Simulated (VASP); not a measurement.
Runs of VASP 6.6.1 on Hf3N4. The structure is that of space group R-3m (No. 166), or close to it. The cells are those of the table. 

```csv
cell,gap on the mesh (eV),pressure (GPa),largest force (eV/Å)
"a = 8.259 Å, angles 22.9°, 7 atoms",1.10,(b),1.07
"a = 8.129 Å, angles 23.5°, 7 atoms",1.15,23.7,0.88
"a = 8.124 Å, angles 23.3°, 7 atoms",1.15,(a),1.21
"a = 8.394 Å, angles 22.6°, 7 atoms",1.05,21.8,0.98
```

Alike in all rows: task single point; level PBEsol; potentials or basis VASP PAW PBE potentials, release 64 (Hf_pv, N); no spin polarisation; k mesh 9 × 9 × 9; cutoff (eV) 600; smearing gaussian 0.05 eV.

Fill in the values left out.

(a) 32.0; (b) 26.7.

Caveats: the PAW data sets were made with another functional, which shifts forces and pressure a little; spin-orbit coupling is left out, which moves the levels of the heavy elements; the cell stands under pressure (at least some runs); the stress differs along the axes, from 21 to 29 GPa (at least some runs); the stress differs along the axes, from 14 to 26 GPa (at least some runs).

A k mesh can miss the band edges, and the runs leave out spin-orbit coupling on Hf.

Time and hardware: 4 timed runs behind this (PBEsol single point; inputs of 7 atoms) took 45 to 52 min of wall time each, on one MPI rank of virtual AMD Turin. Launch command: `mpirun -np 1 vasp_std > vasp.out`. The hosts were shared, so the times are rough.
